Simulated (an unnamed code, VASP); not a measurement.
# One calculation of Sc2GaN3, two programs

```
Sc Ga N
1.0
     5.40122   -3.11449    0.00000
     5.40122    3.11449    0.00000
     0.00000    0.00000    4.58715
Sc Ga N
4 2 6
Direct
  0.16359 0.51143 0.44529
  0.83641 0.48857 0.94529
  0.51143 0.16359 0.94529
  0.48857 0.83641 0.44529
  0.16555 0.83445 0.96816
  0.83445 0.16555 0.46816
  0.49032 0.83098 0.93395
  0.16902 0.50968 0.93395
  0.85450 0.14550 0.91436
  0.83098 0.49032 0.43395
  0.50968 0.16902 0.43395
  0.14550 0.85450 0.41436
```

Alike in both runs: functional PBE; k mesh 6 × 6 × 6; occupations gaussian, width 0.02 eV; no spin polarisation.

The unnamed code relaxed the structure, and its values are those at the end. VASP's run is a single point on that final structure, the one shown.

|  | VASP | unnamed code |
| --- | --- | --- |
| version | VASP 6.6.1 | unnamed code |
| potentials or method | VASP PAW PBE potentials, release 64 (Sc_sv, Ga_d, N) | scalar-relativistic, plane waves, PAW |
| plane-wave cutoff (eV) | 520 | 420 |
| valence electrons in the cell | 100 | 100 |

VASP gave:

```
gap on the k mesh at the Fermi level (eV) : 1.06
least direct gap on the mesh (eV)         : 1.06
pressure (GPa)                            : 0.6
rms of the force components (eV/Å)        : 0.015
```

Problem. Which values does the unnamed code return?

Solution. gap on the k mesh at the Fermi level (eV): 1.08; least direct gap on the mesh (eV): 1.08; pressure (GPa): 0.0; rms of the force components (eV/Å): 0.001.

With one functional, cell and mesh, what is left measures potentials, basis and numerics.

Run times:

|  | unnamed code | VASP |
| --- | --- | --- |
| wall time | 17 min | not given |
| run on | 1 thread | 1 core |
| processor | Arm Neoverse V1 | Intel Xeon 8259CL |
| launch command | `dft run input.yaml --threads 1 --pin off --max-ram 2560MiB --backend cpu --events-out ev --progress --plain --runs-dir out` | `mpirun -np 1 vasp_std > vasp.out` |

Each run was timed once on a shared host, so it is rough. The unnamed code's time covers its whole relaxation, of 14 steps. The unnamed code was a development build. These times show the scale of the cost.
